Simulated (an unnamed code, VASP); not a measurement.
**TaN in VASP and in the unnamed code**

```xyz
6
Lattice="5.1960 0.0000 0.0000 -2.5980 4.4999 0.0000 0.0000 0.0000 2.9110" Properties=species:S:1:pos:R:3 pbc="T T T"
Ta    0.0000    2.9999    1.4555
Ta    2.5980    1.5000    1.4555
Ta    0.0000    0.0000    0.0000
N     2.0412    0.0000    0.0000
N    -1.0206    1.7678    0.0000
N     1.5774    2.7321    0.0000
```

Alike in both runs: task single point; functional LDA; k mesh 6 × 6 × 9; no spin polarisation.

|  | VASP | unnamed code |
| --- | --- | --- |
| version | VASP 6.6.1 | unnamed code |
| potentials or method | VASP PAW LDA potentials, release 64 (Ta_sv_GW, N), cutoff 700 eV | plane waves, PAW |
| occupations | gaussian, width 0.1 eV | gaussian |
| valence electrons in the cell | 54 | 54 |

|  | VASP | unnamed code | unnamed code less VASP |
| --- | --- | --- | --- |
| pressure (GPa) | -9.1 | -10.0 | -0.91 |
| traceless stress, the component that is largest in VASP (GPa) | -1.74 | -1.73 | +0.008 |
| rms of the force components (eV/Å) | 0.014 | 0.020 | +0.0064 |

LDA's correlation is that of Perdew and Zunger in VASP and of Perdew and Wang (1992) in the unnamed code. Atom by atom the forces differ by 0.006 eV/Å (rms over components).

Spin-orbit coupling is off throughout.
